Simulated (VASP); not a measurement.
# P in VASP: a series of runs, part 2 of 2

VASP 6.6.1. Earlier steps stand in the parts before.

## 3. Single point, PBEsol (strain -0.040 along x and y, -0.080 along z)

INCAR

```
SYSTEM = P
PREC = Accurate ; ENCUT = 520
EDIFF = 1E-7 ; ISMEAR = 0
SIGMA = 0.05 ; LREAL = .FALSE.
LASPH = .TRUE. ; NELM = 80
ALGO = Normal ; ISIF = 2
LWAVE = .FALSE. ; LCHARG = .TRUE.
GGA = PS ; LELF = .TRUE.
LVHAR = .TRUE. ; NBANDS = 18
```

KPOINTS

```
regular mesh
0
G
  8 1 6
  0 0 0
```

POSCAR

```
P
1.0
    3.1529924317      0.0000000000      0.0000000000
    0.0000000000     33.4797572366      0.0000000000
    0.0000000000      0.0000000000      4.0819573385
P
4
Direct
    0.0000000000      0.9696876239      0.5826201324
    0.0000000000      0.0303123761      0.4173798676
    0.5000000000      0.0303123761      0.0826201324
    0.5000000000      0.9696876239      0.9173798676
```

Potentials or basis: VASP PAW PBE potentials, release 64 (P).

Launch:

```sh
> cat potpaw_PBE.64/P/POTCAR > POTCAR
> mpirun -np 1 vasp_std > vasp.out
```

OUTCAR:

```text
SYSTEM = P
   PREC = Accurate
   ENCUT = 520
   EDIFF = 1E-7
   ISMEAR = 0
   LREAL = .FALSE.
   LASPH = .TRUE.
   NELM = 80
   ISIF = 2
   GGA = PS

 ion  position               nearest neighbor table
   1  0.000  0.970  0.583-   4 2.09   4 2.09   2 2.14
   2  0.000  0.030  0.417-   3 2.09   3 2.09   1 2.14
   3  0.500  0.030  0.083-   2 2.09   2 2.09   4 2.14
   4  0.500  0.970  0.917-   1 2.09   1 2.09   3 2.14

  LATTYP: Found a simple orthorhombic cell.
 ALAT       =     3.1529924317
 B/A-ratio  =     1.2946296025
 C/A-ratio  =    10.6184071043

  Lattice vectors:

 A1 = (  -3.1529924317,   0.0000000000,   0.0000000000)
 A2 = (   0.0000000000,   0.0000000000,   4.0819573385)
 A3 = (   0.0000000000,  33.4797572366,   0.0000000000)

Analysis of symmetry for initial positions (statically):
=====================================================================
 Subroutine PRICEL returns:
 Original cell was already a primitive cell.

 Routine SETGRP: Setting up the symmetry group for a
 simple orthorhombic supercell.

 Subroutine GETGRP returns: Found  8 space group operations
 (whereof  4 operations were pure point group operations)
 out of a pool of  8 trial point group operations.

The static configuration has the point symmetry C_2h.
 The point group associated with its full space group is D_2h.

Analysis of symmetry for dynamics (positions and initial velocities):
=====================================================================
 Subroutine PRICEL returns:
 Original cell was already a primitive cell.

 Routine SETGRP: Setting up the symmetry group for a
 simple orthorhombic supercell.

 Subroutine GETGRP returns: Found  8 space group operations
 (whereof  4 operations were pure point group operations)
 out of a pool of  8 trial point group operations.

The dynamic configuration has the point symmetry C_2h.
 The point group associated with its full space group is D_2h.

 Subroutine INISYM returns: Found  8 space group operations
 (whereof  4 operations are pure point group operations),
 and found     1 'primitive' translations

----------------------------------------------------------------------------------------

                                     Primitive cell

  volume of cell :     430.8972

  direct lattice vectors                    reciprocal lattice vectors
     3.152992432  0.000000000  0.000000000     0.317159023  0.000000000  0.000000000
     0.000000000 33.479757237  0.000000000     0.000000000  0.029868795  0.000000000
     0.000000000  0.000000000  4.081957338     0.000000000  0.000000000  0.244980512

  length of vectors
     3.152992432 33.479757237  4.081957338     0.317159023  0.029868795  0.244980512

  position of ions in fractional coordinates (direct lattice)
     0.000000000  0.969687624  0.582620132
     0.000000000  0.030312376  0.417379868
     0.500000000  0.030312376  0.082620132
     0.500000000  0.969687624  0.917379868

  ion indices of the primitive-cell ions
   primitive index   ion index
                 1           1
                 2           2
                 3           3
                 4           4

[... 21 lines left out ...]
 Subroutine IBZKPT returns following result:
 ===========================================

 Found     20 irreducible k-points:

 Following reciprocal coordinates:
            Coordinates               Weight
  0.000000  0.000000  0.000000      1.000000
  0.125000  0.000000  0.000000      2.000000
  0.250000  0.000000  0.000000      2.000000
  0.375000  0.000000  0.000000      2.000000
  0.500000  0.000000  0.000000      1.000000
  0.000000  0.000000  0.166667      2.000000
[... 12 lines left out ...]
  0.375000  0.000000  0.500000      2.000000
  0.500000  0.000000  0.500000      1.000000
   k-points           NKPTS =     20   k-points in BZ     NKDIM =     20   number of bands    NBANDS=     18
   number of dos      NEDOS =    301   number of ions     NIONS =      4
   total plane-waves  NPLWV = 180000
   dimension x,y,z NGX =    24 NGY =  250 NGZ =   30
   dimension x,y,z NGXF=    48 NGYF=  500 NGZF=   60
   ions per type =               4
   NGX,Y,Z   is equivalent  to a cutoff of  12.65, 12.41, 12.22 a.u.
   NGXF,Y,Z  is equivalent  to a cutoff of  25.31, 24.83, 24.44 a.u.
 SYSTEM =  P
   PREC   = accura    normal or accurate (medium, high low for compatibility)
   ISTART =      0    job   : 0-new  1-cont  2-samecut
   ICHARG =      2    charge: 1-file 2-atom 10-const
   ISPIN  =      1    spin polarized calculation?
   LNONCOLLINEAR =      F non collinear calculations
   LSORBIT =      F    spin-orbit coupling
   LASPH  =      T    aspherical Exc in radial PAW
   ENCUT  =  520.0 eV  38.22 Ry    6.18 a.u.   5.86 62.25  7.59*2*pi/ulx,y,z
   NELM   =     80;   NELMIN=  2; NELMDL= -5     # of ELM steps
   EDIFF  = 0.1E-06   stopping-criterion for ELM
   LREAL  =      F    real-space projection
   EDIFFG = 0.1E-05   stopping-criterion for IOM
   NSW    =      0    number of steps for IOM
   IBRION =     -1    ionic relax: 0-MD 1-quasi-New 2-CG
   NFREE  =      0    steps in history (QN), initial steepest desc. (CG)
   ISIF   =      2    stress and relaxation
   ISYM   =      2    0-nonsym 1-usesym 2-fastsym
   POTIM  = 0.5000    time-step for ionic-motion
   TEBEG  =    0.0;   TEEND  =   0.0 temperature during run
   PSTRESS=    0.0 pullay stress
   NELECT =      20.0000    total number of electrons
   NUPDOWN=      -1.0000    fix difference up-down
   EMIN   =  10.00;   EMAX   =-10.00  energy-range for DOS
   EFERMI =   0.00;   METHOD = LEGACY
   ISMEAR =     0;   SIGMA  =   0.05  broadening in eV -4-tet -1-fermi 0-gaus
   EFERMI_NEDOS =   21; number of points for ismear=-14 and -15
   IALGO  =     38    algorithm
   IMIX   =      4    mixing-type and parameters
     AMIX     =   0.40;   BMIX     =  1.00
     AMIX_MAG =   1.60;   BMIX_MAG =  1.00
  volume/ion in A,a.u.               =     107.72       726.96
  Fermi-wavevector in a.u.,A,eV,Ry     =   0.588338  1.111798  4.709543  0.346142
  Thomas-Fermi vector in A             =   1.635563
   LORBIT       =      0    0 simple, 1 ext, 2 COOP (PROOUT), +10 PAW based schemes
   GGA     = PS    functional components
   LHFCALC =     F    Hartree Fock is set to
   AEXX    =    0.0000 exact exchange contribution
   IVDW    =     0    specifies the selected vdW correction
   LEPSILON=     F    determine dielectric tensor
   LRPA    =     F    only Hartree local field effects (RPA)
 non-spin polarized calculation
 Gauss-broadening in eV      SIGMA  =   0.05
  energy-cutoff  :      520.00
  volume of cell :      430.90
 maximum number of plane-waves:     11646
 NGX is ok and might be reduce to    24

 number of electron      19.9999997 magnetization

 Free energy of the ion-electron system (eV)
  ---------------------------------------------------
  ext. energy  EPLUGINS =         0.00000000
  ---------------------------------------------------
  free energy    TOTEN  =       -22.24044618 eV

  energy without entropy =      -22.24036673  energy(sigma->0) =      -22.24040645

 E-fermi :  -2.4994     XC(G=0):  -1.9458

 val. band max:       -2.5909231259   @ k =   0.1250   0.0000   0.0000
 cond. band min:      -2.4167389843   @ k =   0.0000   0.0000   0.0000
 fundamental gap:      0.1741841415
 Fermi energy:        -2.4994383644

 k-point     1 :       0.0000    0.0000    0.0000
  band No.  band energies     occupation
      1     -19.4780      2.00000
      2     -16.3481      2.00000
      3     -11.8277      2.00000
      4      -9.5342      2.00000
      5      -8.4237      2.00000
      6      -7.0451      2.00000
[... 397 lines left out ...]
      5      -8.6568      2.00000
      6      -8.6568      2.00000
[... 10 lines left out ...]
     17       3.3412      0.00000
     18       3.3412      0.00000

------------------------ aborting loop because EDIFF is reached ----------------------------------------

  FORCE on cell =-STRESS in cart. coord.  units (eV):
  Direction    XX          YY          ZZ          XY          YZ          ZX
  --------------------------------------------------------------------------------------
  -------------------------------------------------------------------------------------
  Total        9.6848414      4.5182842      8.2895022      0.0000000      0.0000000      0.0000000
  in kB       36.0105211     16.8000446     30.8223212      0.0000000      0.0000000      0.0000000
  external PRESSURE =      27.8776290 kB  Pullay stress =       0.0000000 kB

 VOLUME and BASIS-vectors are now :
 -----------------------------------------------------------------------------
  energy-cutoff  :      520.00
  volume of cell :      430.90
      direct lattice vectors                 reciprocal lattice vectors
     3.152992432  0.000000000  0.000000000     0.317159023  0.000000000  0.000000000
     0.000000000 33.479757237  0.000000000     0.000000000  0.029868795  0.000000000
     0.000000000  0.000000000  4.081957338     0.000000000  0.000000000  0.244980512

 POSITION                                       TOTAL-FORCE (eV/Angst)
 -----------------------------------------------------------------------------------
      0.00000     32.46491      2.37823        -0.000000     -1.117850     -1.539128
      0.00000      1.01485      1.70373        -0.000000      1.117850      1.539128
      1.57650      1.01485      0.33725         0.000000      1.117850     -1.539128
      1.57650     32.46491      3.74471         0.000000     -1.117850      1.539128
 -----------------------------------------------------------------------------------
    total drift:                               -0.000000      0.000000      0.000000

  FREE ENERGIE OF THE ION-ELECTRON SYSTEM (eV)
  ---------------------------------------------------
  free  energy   TOTEN  =       -22.2404461757 eV

  energy  without entropy=      -22.2403667335  energy(sigma->0) =      -22.24040645
```

stdout:

```text
POSCAR found type information on POSCAR P
 POSCAR found :  1 types and       4 ions
 scaLAPACK will be used
 -----------------------------------------------------------------------------
|                                                                             |
|                                                                             |
|     You enforced a specific xc type in the INCAR file but a different       |
|     I HOPE YOU KNOW WHAT YOU ARE DOING!                                     |
|                                                                             |
 -----------------------------------------------------------------------------

 LDA part: xc-table for (Slater+PW92), standard interpolation
 POSCAR, INCAR and KPOINTS ok, starting setup
 FFT: planning ... GRIDC
 FFT: planning ... GRID_SOFT
 FFT: planning ... GRID
 WAVECAR not read
 entering main loop
```

Run time: 3.5 min. Hardware: 1 thread of Intel Xeon Platinum 8488C (Sapphire Rapids), shared host; peak memory 0.45 GiB.

What came out:

```yaml
Free_energy: -22.2404 eV
Largest_force: 1.902 eV/Å
Band_gap_on_the_k_mesh: 0.17 eV (least direct gap 0.38 eV)
```

Forces on the atoms (eV/Å):
```
P    0.000 -1.118 -1.539
P    0.000  1.118  1.539
P    0.000  1.118 -1.539
P    0.000 -1.118  1.539
```

Caveat: the cell differs from its parent crystal (strain -0.040 along x and y, -0.080 along z); there is no dipole correction, which matters where the two faces differ; the PAW data sets were made with another functional, which shifts forces and pressure a little.
